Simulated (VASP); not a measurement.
# SiF3 (Pm-3m) in VASP: single point with PBE

Aim: the single point of SiF3 with PBE.

Program: VASP 6.6.1. These are calculated values, not measurements. Logs are shortened: lines on timing, memory, paths and dates and some standing lists are left out, and cuts for length are marked.

## 1. The cell of the first run

It takes space group Pm-3m (No. 221, cubic). The conventional cell has a = 3.835 Å, b = 3.835 Å, c = 3.835 Å, α = 90.00°, β = 90.00°, γ = 90.00°. Si (site symmetry m-3m) has 6 F at 1.92 Å within 2.5 Å. Within 2.5 Å of F (site symmetry 4/mmm) lie 2 Si at 1.92 Å.

## 2. Single point, PBE

Input file INCAR:

```
ALGO     = Normal         # electronic algorithm
EDIFF    = 1E-6           # SCF threshold, eV
ENCUT    = 600            # plane-wave cutoff, eV
GGA      = PE             # functional
GGA_COMPAT= F            
ISIF     = 2              # what is computed and relaxed
ISMEAR   = 0              # smearing method
LASPH    = T              # aspherical terms in the spheres
LCHARG   = F              # write CHGCAR
LREAL    = F              # projectors in reciprocal space
LWAVE    = F              # write WAVECAR
NBANDS   = 20             # bands
NELM     = 120            # most SCF steps
PREC     = Accurate       # precision mode
SIGMA    = 0.1            # smearing width, eV
```

Input file KPOINTS:

```
k-points
0
Gamma
  4 4 4
```

Input file POSCAR:

```
SiF3
1.0
    3.8353391166      0.0000000000      0.0000000000
    0.0000000000      3.8353391166      0.0000000000
    0.0000000000      0.0000000000      3.8353391166
Si F
1 3
Direct
    0.0000000000      0.0000000000      0.0000000000
    0.5000000000      0.0000000000      0.0000000000
    0.0000000000      0.5000000000      0.0000000000
    0.0000000000      0.0000000000      0.5000000000
```

Potentials or basis: VASP PAW PBE potentials, release 64 (Si, F).

On the command line:

```sh
$ cat potpaw_PBE.64/Si/POTCAR potpaw_PBE.64/F/POTCAR > POTCAR
$ mpirun -np 1 vasp_std > vasp.out
```

OUTCAR:

```text
EDIFF = 1E-6
   ENCUT = 600
   GGA = PE
   ISIF = 2
   ISMEAR = 0
   LASPH = T
   LREAL = F
   NELM = 120
   PREC = Accurate

 ion  position               nearest neighbor table
   1  0.000  0.000  0.000-   2 1.92   3 1.92   4 1.92   4 1.92   3 1.92   2 1.92
   2  0.500  0.000  0.000-   1 1.92   1 1.92
   3  0.000  0.500  0.000-   1 1.92   1 1.92
   4  0.000  0.000  0.500-   1 1.92   1 1.92

  LATTYP: Found a simple cubic cell.
 ALAT       =     3.8353391166

  Lattice vectors:

 A1 = (   3.8353391166,   0.0000000000,   0.0000000000)
 A2 = (   0.0000000000,   3.8353391166,   0.0000000000)
 A3 = (   0.0000000000,   0.0000000000,   3.8353391166)

Analysis of symmetry for initial positions (statically):
=====================================================================
 Subroutine PRICEL returns:
 Original cell was already a primitive cell.

 Routine SETGRP: Setting up the symmetry group for a
 simple cubic supercell.

 Subroutine GETGRP returns: Found 48 space group operations
 (whereof 48 operations were pure point group operations)
 out of a pool of 48 trial point group operations.

The static configuration has the point symmetry O_h .

Analysis of symmetry for dynamics (positions and initial velocities):
=====================================================================
 Subroutine PRICEL returns:
 Original cell was already a primitive cell.

 Routine SETGRP: Setting up the symmetry group for a
 simple cubic supercell.

 Subroutine GETGRP returns: Found 48 space group operations
 (whereof 48 operations were pure point group operations)
 out of a pool of 48 trial point group operations.

The dynamic configuration has the point symmetry O_h .

 Subroutine INISYM returns: Found 48 space group operations
 (whereof 48 operations are pure point group operations),
 and found     1 'primitive' translations

----------------------------------------------------------------------------------------

                                     Primitive cell

  volume of cell :      56.4172

  direct lattice vectors                    reciprocal lattice vectors
     3.835339117  0.000000000  0.000000000     0.260733137  0.000000000  0.000000000
     0.000000000  3.835339117  0.000000000     0.000000000  0.260733137  0.000000000
     0.000000000  0.000000000  3.835339117     0.000000000  0.000000000  0.260733137

  length of vectors
     3.835339117  3.835339117  3.835339117     0.260733137  0.260733137  0.260733137

  position of ions in fractional coordinates (direct lattice)
     0.000000000  0.000000000  0.000000000
     0.500000000  0.000000000  0.000000000
     0.000000000  0.500000000  0.000000000
     0.000000000  0.000000000  0.500000000

  ion indices of the primitive-cell ions
   primitive index   ion index
                 1           1
                 2           2
                 3           3
                 4           4

----------------------------------------------------------------------------------------

 KPOINTS: k-points

Automatic generation of k-mesh.
 Grid dimensions read from file:
 generate k-points for:    4    4    4

 Generating k-lattice:

  Cartesian coordinates                     Fractional coordinates (reciprocal lattice)
     0.065183284  0.000000000  0.000000000     0.250000000  0.000000000  0.000000000
     0.000000000  0.065183284  0.000000000     0.000000000  0.250000000  0.000000000
     0.000000000  0.000000000  0.065183284     0.000000000  0.000000000  0.250000000

  Length of vectors
     0.065183284  0.065183284  0.065183284

  Shift w.r.t. Gamma in fractional coordinates (k-lattice)
     0.000000000  0.000000000  0.000000000

 Subroutine IBZKPT returns following result:
 ===========================================

 Found     10 irreducible k-points:

 Following reciprocal coordinates:
            Coordinates               Weight
  0.000000  0.000000  0.000000      1.000000
  0.250000  0.000000  0.000000      6.000000
  0.500000  0.000000  0.000000      3.000000
  0.250000  0.250000  0.000000     12.000000
  0.500000  0.250000  0.000000     12.000000
  0.500000  0.500000  0.000000      3.000000
  0.250000  0.250000  0.250000      8.000000
  0.500000  0.250000  0.250000     12.000000
  0.500000  0.500000  0.250000      6.000000
  0.500000  0.500000  0.500000      1.000000
   k-points           NKPTS =     10   k-points in BZ     NKDIM =     10   number of bands    NBANDS=     20
   number of dos      NEDOS =    301   number of ions     NIONS =      4
   total plane-waves  NPLWV =  32768
   dimension x,y,z NGX =    32 NGY =   32 NGZ =   32
   dimension x,y,z NGXF=    64 NGYF=   64 NGZF=   64
   ions per type =               1   3
   NGX,Y,Z   is equivalent  to a cutoff of  13.87, 13.87, 13.87 a.u.
   NGXF,Y,Z  is equivalent  to a cutoff of  27.74, 27.74, 27.74 a.u.
 SYSTEM =  unknown system
   PREC   = accura    normal or accurate (medium, high low for compatibility)
   ISTART =      0    job   : 0-new  1-cont  2-samecut
   ICHARG =      2    charge: 1-file 2-atom 10-const
   ISPIN  =      1    spin polarized calculation?
   LNONCOLLINEAR =      F non collinear calculations
   LSORBIT =      F    spin-orbit coupling
   LASPH  =      T    aspherical Exc in radial PAW
   ENCUT  =  600.0 eV  44.10 Ry    6.64 a.u.   7.66  7.66  7.66*2*pi/ulx,y,z
   NELM   =    120;   NELMIN=  2; NELMDL= -5     # of ELM steps
   EDIFF  = 0.1E-05   stopping-criterion for ELM
   LREAL  =      F    real-space projection
   EDIFFG = 0.1E-04   stopping-criterion for IOM
   NSW    =      0    number of steps for IOM
   IBRION =     -1    ionic relax: 0-MD 1-quasi-New 2-CG
   NFREE  =      0    steps in history (QN), initial steepest desc. (CG)
   ISIF   =      2    stress and relaxation
   ISYM   =      2    0-nonsym 1-usesym 2-fastsym
   POTIM  = 0.5000    time-step for ionic-motion
   TEBEG  =    0.0;   TEEND  =   0.0 temperature during run
   PSTRESS=    0.0 pullay stress
   NELECT =      25.0000    total number of electrons
   NUPDOWN=      -1.0000    fix difference up-down
   EMIN   =  10.00;   EMAX   =-10.00  energy-range for DOS
   EFERMI =   0.00;   METHOD = LEGACY
   ISMEAR =     0;   SIGMA  =   0.10  broadening in eV -4-tet -1-fermi 0-gaus
   EFERMI_NEDOS =   21; number of points for ismear=-14 and -15
   IALGO  =     38    algorithm
   IMIX   =      4    mixing-type and parameters
     AMIX     =   0.40;   BMIX     =  1.00
     AMIX_MAG =   1.60;   BMIX_MAG =  1.00
  volume/ion in A,a.u.               =      14.10        95.18
  Fermi-wavevector in a.u.,A,eV,Ry     =   1.248105  2.358576 21.194689  1.557766
  Thomas-Fermi vector in A             =   2.382207
   LORBIT       =      0    0 simple, 1 ext, 2 COOP (PROOUT), +10 PAW based schemes
   GGA     = PE    functional components
   LHFCALC =     F    Hartree Fock is set to
   AEXX    =    0.0000 exact exchange contribution
   IVDW    =     0    specifies the selected vdW correction
   LEPSILON=     F    determine dielectric tensor
   LRPA    =     F    only Hartree local field effects (RPA)
 non-spin polarized calculation
 Gauss-broadening in eV      SIGMA  =   0.10
  energy-cutoff  :      600.00
  volume of cell :       56.42
 maximum number of plane-waves:      1924
 NGX is ok and might be reduce to    32

 number of electron      24.9999977 magnetization

 Free energy of the ion-electron system (eV)
  ---------------------------------------------------
  ext. energy  EPLUGINS =         0.00000000
  ---------------------------------------------------
  free energy    TOTEN  =       -20.07768048 eV

  energy without entropy =      -20.07105531  energy(sigma->0) =      -20.07436789

 E-fermi :   3.4477     XC(G=0):  -8.5386

 val. band max:        2.8297419922   @ k =   0.2500   0.2500   0.2500
 cond. band min:       3.5160968784   @ k =   0.5000   0.2500   0.0000
 fundamental gap:      0.6863548862
 Fermi energy:         3.4476898434

 k-point     1 :       0.0000    0.0000    0.0000
  band No.  band energies     occupation
      1     -23.6065      2.00000
      2     -22.4006      2.00000
      3     -22.4006      2.00000
      4      -7.0719      2.00000
      5      -7.0719      2.00000
      6      -7.0719      2.00000
[... 12 lines left out ...]
     19      13.1662      0.00000
     20      13.1662      0.00000

 k-point     2 :       0.2500    0.0000    0.0000
  band No.  band energies     occupation
      1     -23.4605      2.00000
      2     -22.5467      2.00000
      3     -22.3967      2.00000
      4      -7.2406      2.00000
      5      -6.9578      2.00000
      6      -6.9578      2.00000
[... 12 lines left out ...]
     19      13.5151      0.00000
     20      13.5151      0.00000

 k-point     3 :       0.5000    0.0000    0.0000
  band No.  band energies     occupation
      1     -23.2338      2.00000
      2     -22.7738      2.00000
      3     -22.3929      2.00000
      4      -7.3973      2.00000
      5      -6.8312      2.00000
      6      -6.8312      2.00000
[... 12 lines left out ...]
     19      13.6394      0.00000
     20      13.7113      0.00000

 k-point     4 :       0.2500    0.2500    0.0000
  band No.  band energies     occupation
      1     -23.3237      2.00000
      2     -22.5853      2.00000
      3     -22.4801      2.00000
      4      -8.0895      2.00000
      5      -6.8437      2.00000
      6      -6.0832      2.00000
[... 107 lines left out ...]
 k-point     9 :       0.5000    0.5000    0.2500
  band No.  band energies     occupation
      1     -22.7877      2.00000
      2     -22.7535      2.00000
      3     -22.7535      2.00000
      4      -9.8315      2.00000
      5      -5.5865      2.00000
      6      -4.8419      2.00000
[... 12 lines left out ...]
     19      13.2813      0.00000
     20      14.2455      0.00000

 k-point    10 :       0.5000    0.5000    0.5000
  band No.  band energies     occupation
      1     -22.7468      2.00000
      2     -22.7468      2.00000
      3     -22.7468      2.00000
      4     -10.3769      2.00000
      5      -4.8375      2.00000
      6      -4.8375      2.00000
[... 12 lines left out ...]
     19      13.2552      0.00000
     20      13.2552      0.00000

------------------------ aborting loop because EDIFF is reached ----------------------------------------

  FORCE on cell =-STRESS in cart. coord.  units (eV):
  Direction    XX          YY          ZZ          XY          YZ          ZX
  --------------------------------------------------------------------------------------
  -------------------------------------------------------------------------------------
  Total       -0.1499255     -0.1499255     -0.1499255      0.0000000      0.0000000     -0.0000000
  in kB       -4.2576985     -4.2576985     -4.2576985      0.0000000      0.0000000     -0.0000000
  external PRESSURE =      -4.2576985 kB  Pullay stress =       0.0000000 kB

 VOLUME and BASIS-vectors are now :
 -----------------------------------------------------------------------------
  energy-cutoff  :      600.00
  volume of cell :       56.42
      direct lattice vectors                 reciprocal lattice vectors
     3.835339117  0.000000000  0.000000000     0.260733137  0.000000000  0.000000000
     0.000000000  3.835339117  0.000000000     0.000000000  0.260733137  0.000000000
     0.000000000  0.000000000  3.835339117     0.000000000  0.000000000  0.260733137

 POSITION                                       TOTAL-FORCE (eV/Angst)
 -----------------------------------------------------------------------------------
      0.00000      0.00000      0.00000         0.000000      0.000000      0.000000
      1.91767      0.00000      0.00000         0.000000      0.000000      0.000000
      0.00000      1.91767      0.00000         0.000000      0.000000      0.000000
      0.00000      0.00000      1.91767         0.000000      0.000000      0.000000
 -----------------------------------------------------------------------------------
    total drift:                                0.000000      0.000000     -0.000000

  FREE ENERGIE OF THE ION-ELECTRON SYSTEM (eV)
  ---------------------------------------------------
  free  energy   TOTEN  =       -20.0776804806 eV

  energy  without entropy=      -20.0710553071  energy(sigma->0) =      -20.07436789
```

It took 6.8 s on 1 thread of Intel Xeon 8481C, shared host; peak memory 0.17 GiB.

Results:

| Property | Result |
| --- | --- |
| Free energy | -20.0777 eV |
| Pressure | -0.4 GPa |
| Band gap on the k mesh | zero (an odd number of electrons rules out a gap without spin polarisation) |

Caveat: the k points lie up to 0.41 Å⁻¹ apart, too coarse for converged energies and pressures of a metal; an odd number of electrons without spin polarisation forces a metal; a magnetic or distorted state may lie lower.

The gap in the log of VASP goes by the Fermi energy; the results here count the filled bands.